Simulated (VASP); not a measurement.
# TaSe2: single point with PBEsol+D4

The system is TaSe2, a slab with vacuum.

```xyz
3
Lattice="3.3815 0.0000 0.0000 -1.6908 2.9285 0.0000 0.0000 0.0000 21.5400" Properties=species:S:1:pos:R:3 pbc="T T T"
Se    1.6908    0.9762    7.5171
Se    1.6908    0.9762   10.8709
Ta    0.0000    1.9523    9.1972
```

- Program: VASP 6.6.1
- Task: single point
- Functional: PBEsol
- Dispersion: D4
- Potentials or basis: VASP PAW PBE potentials, release 64 (Se, Ta_pv)
- Cutoff: 400 eV
- k mesh: 12 × 12 × 1
- Occupations: gaussian, width 0.04 eV
- Spin: no spin polarisation

```yaml
Largest_force: 0.085 eV/Å
Band_gap_on_the_k_mesh: zero (an odd number of electrons rules out a gap without spin polarisation)
Dispersion_energy_per_atom: -0.141 eV
```

Forces in eV/Å, atoms in the order of the input:
```
Se   0.000  0.000 -0.015
Se   0.000  0.000  0.085
Ta   0.000  0.000 -0.070
```

Levels at points of the mesh, in eV from the Fermi level:
```
           k point  band 9  band 10  band 11  band 12  band 13  band 14
(0.00, 0.00, 0.00)   -1.69    -0.67    -0.67     0.60     3.46     3.46
(0.50, 0.00, 0.00)   -2.44    -1.60    -0.70    -0.38     3.47     3.75
```

Wall time 65 s on 1 thread of Intel Xeon 8481C, on a shared host, peak memory 0.28 GiB.

Caveat: the PAW data sets were made with another functional, which shifts forces and pressure a little; spin-orbit coupling is left out, which moves the levels of the heavy elements; an odd number of electrons without spin polarisation forces a metal; a magnetic or distorted state may lie lower.
